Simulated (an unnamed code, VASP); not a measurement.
# SnO: VASP beside the unnamed code

The input INCAR:

```
PREC     = Accurate       # precision mode
ENCUT    = 520            # plane-wave cutoff, eV
EDIFF    = 1E-6           # SCF threshold, eV
ISMEAR   = 0              # smearing method
SIGMA    = 0.15           # smearing width, eV
LREAL    = F              # projectors in reciprocal space
LASPH    = T              # aspherical terms in the spheres
NELM     = 60             # most SCF steps
ALGO     = Normal         # electronic algorithm
ISIF     = 2              # what is computed and relaxed
LWAVE    = F              # write WAVECAR
LCHARG   = T              # write CHGCAR
GGA      = PE             # functional
LELF     = T              # ELF
LVHAR    = T            
NBANDS   = 28             # bands
```

Contents of KPOINTS:

```
regular mesh
0
Gamma
  12 12 10
```

POSCAR

```
SnO
1.0
    3.8020000000      0.0237625000      0.0000000000
    0.0237625000      3.8020000000      0.0000000000
    0.0000000000      0.0000000000      4.8360000000
Sn O
2 2
Direct
    0.0000000000      0.5000000000      0.2385000000
    0.5000000000      0.0000000000      0.7615000000
    0.0000000000      0.0000000000      0.0000000000
    0.5000000000      0.5000000000      0.0000000000
```

Input for the unnamed code:

```yaml
crystal:
  lattice:
    - [3.802, 0.0237625, 0.0]
    - [0.0237625, 3.802, 0.0]
    - [0.0, 0.0, 4.836]
  atoms:
    - { symbol: Sn, position: [0.0, 0.5, 0.2385] }
    - { symbol: Sn, position: [0.5, 0.0, 0.7615] }
    - { symbol: O, position: [0.0, 0.0, 0.0] }
    - { symbol: O, position: [0.5, 0.5, 0.0] }
basis:
  ecutwfc: 420
kpoints:
  mp_grid: { grid: [12, 12, 10] }
hamiltonian:
  xc: pbe
scf:
  occupations: { method: gaussian, width: 0.15 }
output:
  forces: true
  stress: true
  eigenvalues: true
```

Change from the starting cell: strain +0.0125 x Voigt [0, 0, 0, 0, 0, 1], atoms carried along.

Alike in both runs: task single point; functional PBE; k mesh 12 × 12 × 10; occupations gaussian, width 0.15 eV; no spin polarisation.

```csv
,VASP,unnamed code
version,VASP 6.6.1,unnamed code
potentials or method,"VASP PAW PBE potentials, release 64 (Sn_d, O)","scalar-relativistic, plane waves, PAW"
plane-wave cutoff (eV),520,420
valence electrons in the cell,40,40
```

The unnamed code gave:

* gap on the k mesh at the Fermi level (eV): none
* pressure (GPa): 4.2
* traceless stress, the component that is largest in VASP (GPa): -1.05
* rms of the force components (eV/Å): 0.144

Problem. Which values does VASP return?

Solution. gap on the k mesh at the Fermi level (eV): none; pressure (GPa): 4.4; traceless stress, the component that is largest in VASP (GPa): -1.04; rms of the force components (eV/Å): 0.179.

Atom by atom the forces differ by 0.035 eV/Å (rms over components). A gap of «none» marks a metal or a gap that the smearing closes.

Run times:

- unnamed code: 12 s of wall time on 1 thread of an Intel Xeon 6975P-C (Granite Rapids), started by `dft run input.yaml --threads 1 --pin off --max-ram 2560MiB --backend cpu --events-out ev --progress --plain --runs-dir out`.

Each run was timed once on a shared host, so it is rough. A time includes anything else that the run computed. The unnamed code was a development build. These times show the scale of the cost.
